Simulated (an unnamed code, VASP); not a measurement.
ZrInF3: VASP beside the unnamed code

```
Zr In F
1.0
     4.11490    0.00000    0.00000
     0.00000    4.11490    0.00000
     0.00000    0.00000    6.45949
Zr In F
1 1 3
Direct
  0.00000 0.00000 0.00356
  0.50000 0.50000 0.33537
  0.00000 0.50000 0.94675
  0.50000 0.00000 0.94675
  0.00000 0.00000 0.70130
```

Alike in both runs: functional PBE; k mesh 4 × 4 × 4; occupations gaussian, width 0.1 eV; no spin polarisation.

The unnamed code relaxed the structure, and its values are those at the end. VASP's run is a single point on that final structure, the one shown.

|  | VASP | unnamed code |
| --- | --- | --- |
| version | VASP 6.6.1 | unnamed code |
| potentials or method | VASP PAW PBE potentials, release 64 (Zr_sv, In_d, F) | scalar-relativistic, plane waves, PAW |
| plane-wave cutoff (eV) | 520 | 420 |
| valence electrons in the cell | 46 | 46 |

```csv
,VASP,unnamed code,unnamed code less VASP
gap on the k mesh at the Fermi level (eV),none,none,-
pressure (GPa),0.1,0.0,-0.08
rms of the force components (eV/Å),0.041,0.007,-0.0338
```

A gap of «none» marks a metal or a gap that the smearing closes.

The k mesh is coarse, so the values compare programs but aren't converged.

Run times:

|  | VASP | unnamed code |
| --- | --- | --- |
| wall time | not given | 6.6 min |
| run on | 1 core | 1 thread |
| processor | Intel Xeon Platinum 8488C (Sapphire Rapids) | Arm Neoverse N1 |
| launch command | `mpirun -np 1 vasp_std > vasp.out` | `dft run input.yaml --threads 1 --pin off --max-ram 2560MiB --backend cpu --events-out ev --progress --plain --runs-dir out` |

Each time is that of a single run on a shared host, so it is rough. The unnamed code's time covers its whole relaxation, of 46 steps. The unnamed code was a development build.
